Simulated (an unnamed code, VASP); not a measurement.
# Two plane-wave programs on ZnO

```
Zn O
1.0
     3.24931    0.00000    0.00000
    -1.62465    2.81398    0.00000
     0.00000    0.00000    5.20571
Zn O
2 2
Direct
  0.33333 0.66667 0.50000
  0.66667 0.33333 0.00000
  0.66667 0.33333 0.37901
  0.33333 0.66667 0.87901
```

Alike in both runs: task relaxation of cell and atoms; functional r2SCAN; k mesh 12 × 12 × 8; occupations fermi-dirac, width 0.1 eV; no spin polarisation.

|  | VASP | unnamed code |
| --- | --- | --- |
| version | VASP 6.6.1 | unnamed code |
| potentials or method | VASP PAW PBE potentials, release 64 (Zn, O) | PAW with the unnamed code's default frozen-core files, scalar-relativistic |
| plane-wave cutoff (eV) | 600 | 500 |
| valence electrons in the cell | 36 | 36 |

```csv
,VASP,unnamed code,unnamed code less VASP
relaxed volume (Å³/atom),11.86,11.81,-0.055
relaxed length of the cell vector where the two differ most in proportion (Å),5.221,5.211,-0.0092
```

VASP's potentials were made for PBE, not for r2SCAN.

Time and hardware:

- unnamed code: 50 s of wall time on 2 threads of an Arm Neoverse V2, started by `dft run input.yaml --threads 2 --pin off --max-ram 5120MiB --backend cpu --events-out ev --progress --plain --runs-dir out`.

Each run was timed once on a host shared with other jobs, which can slow it. The unnamed code's time covers its whole relaxation, of 6 steps. The unnamed code was a development build.
